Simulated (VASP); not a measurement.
HfTiTe2S2, 6 atoms in the cell. The cell holds a slab with vacuum, 6 atoms: a = 3.653 Å, b = 3.653 Å, c = 23.995 Å, α = 90.00°, β = 90.00°, γ = 120.00°.  This cell differs from its parent crystal: layers slid over each other.

| Item | Value |
| --- | --- |
| Program | VASP 6.6.1 |
| Task | single point |
| Functional | PBE |
| Dispersion | D3(BJ) |
| Potentials or basis | VASP PAW PBE potentials, release 64 (Ti_sv, Te, Hf_pv, S) |
| Cutoff | 400 eV |
| k mesh | 9 × 9 × 1 |
| Occupations | gaussian, width 0.05 eV |
| Spin | no spin polarisation |
| Dipole correction | yes |
| Further INCAR settings | ALGO = Normal; EDIFF = 1e-06; NBANDS = 32; NELMDL = -8 |

Potentials or basis: VASP PAW PBE potentials, release 64 (Ti_sv, Te, Hf_pv, S).

Launch:

```sh
$ cat potpaw_PBE.64/Ti_sv/POTCAR potpaw_PBE.64/Te/POTCAR potpaw_PBE.64/Hf_pv/POTCAR potpaw_PBE.64/S/POTCAR > POTCAR
$ mpirun -np 1 vasp_std > vasp.out
```

Hardware: 1 thread of Intel Xeon 8259CL, with other jobs on the host.

How long does it take, and how much memory?

It took 14 min on 1 thread of Intel Xeon 8259CL (shared host), peak memory 0.4 GiB. Counts: scf iterations 45, k points 25.
